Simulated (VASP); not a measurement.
The system is Ru.

```
Ru
1.0
    -1.50369    1.50369    1.50369
     1.50369   -1.50369    1.50369
     1.50369    1.50369   -1.50369
Ru
1
Direct
  0.00000 0.00000 0.00000
```

This isn't the form of Ru at room conditions, which is hcp.

| Quantity | Value |
| --- | --- |
| Program | VASP 6.6.1 |
| Task | relaxation of cell and atoms |
| Functional | PBE |
| Potentials or basis | VASP PAW PBE potentials, release 64 (Ru_pv) |
| Cutoff | 500 eV |
| k mesh | 10 × 10 × 10 |
| Occupations | gaussian, width 0.1 eV |
| Spin | no spin polarisation |

At the start: pressure 14.1 GPa; volume 13.60 Å³/atom.

**Question.** Where does the relaxation end?

**Answer.** Over 4 steps the energy falls by 26.4 meV/atom and the volume is 14.23 Å³/atom (+4.6 %); space group Im-3m (No. 229, to 0.1 Å) before and after.

Step by step:
```csv
step,energy change (eV),largest force (eV/Å),pressure (GPa),volume (Å³)
1,0.0000,0.0000,14.12,13.60
2,0.1434,0.0000,-25.72,16.10
3,-0.0263,0.0000,-0.62,14.26
4,-0.0264,0.0000,-0.04,14.23
```

Final structure:
```
CELL_PARAMETERS angstrom
-1.52651 1.52651 1.52651
1.52651 -1.52651 1.52651
1.52651 1.52651 -1.52651
ATOMIC_POSITIONS crystal
Ru 0.00000 0.00000 0.00000
```

The PBE cell relaxation behind this took 25 s on one MPI rank of Intel Xeon (Emerald Rapids). The command was `mpirun -np 1 vasp_std > vasp.out`. The host was shared with other jobs, which can slow a run.
